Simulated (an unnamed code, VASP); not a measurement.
## One calculation of RuBrF, two programs

```
Ru F Br
1.0
     3.44316    0.00000    0.00000
    -1.72158    2.98186    0.00000
     0.00000    0.00000   29.71939
Ru F Br
1 1 1
Cartesian
  0.0000 1.9879 8.9687
  1.7216 0.9940 10.3446
  1.7216 0.9940 7.6867
```

Alike in both runs: task single point; functional r2SCANh; k mesh 6 × 6 × 1; no spin polarisation.

```csv
,VASP,unnamed code
version,VASP 6.6.1,unnamed code
potentials or method,"VASP PAW PBE potentials, release 64 (Ru_pv, F, Br)","plane waves, PAW"
plane-wave cutoff (eV),520,500
occupations,"gaussian, width 0.01 eV",fixed
valence electrons in the cell,28,30
```

|  | VASP | unnamed code | unnamed code less VASP |
| --- | --- | --- | --- |
| gap on the k mesh at the Fermi level (eV) | 1.75 | 1.76 | +0.007 |
| rms of the force components (eV/Å) | 0.111 | 0.102 | -0.0090 |

VASP's potentials were made for PBE, not for r2SCANh. Atom by atom the forces differ by 0.015 eV/Å (rms over components). VASP's potentials hold 28 valence electrons a cell and the unnamed code's 30, so a difference there can come from the potentials and not from the codes. The unnamed code's warnings: stress exchange threshold loose, stress scf threshold loose.

Run times:

- unnamed code: 189 s of wall time on 4 threads of an Arm Neoverse V1, started by `dft run input.yaml --threads 4 --pin off --max-ram 5529MiB --backend cpu --events-out ev --progress --plain --runs-dir out`.

Each time is that of a single run on a host shared with other jobs, which can slow it. A time includes anything else that the run computed. The unnamed code was a development build.
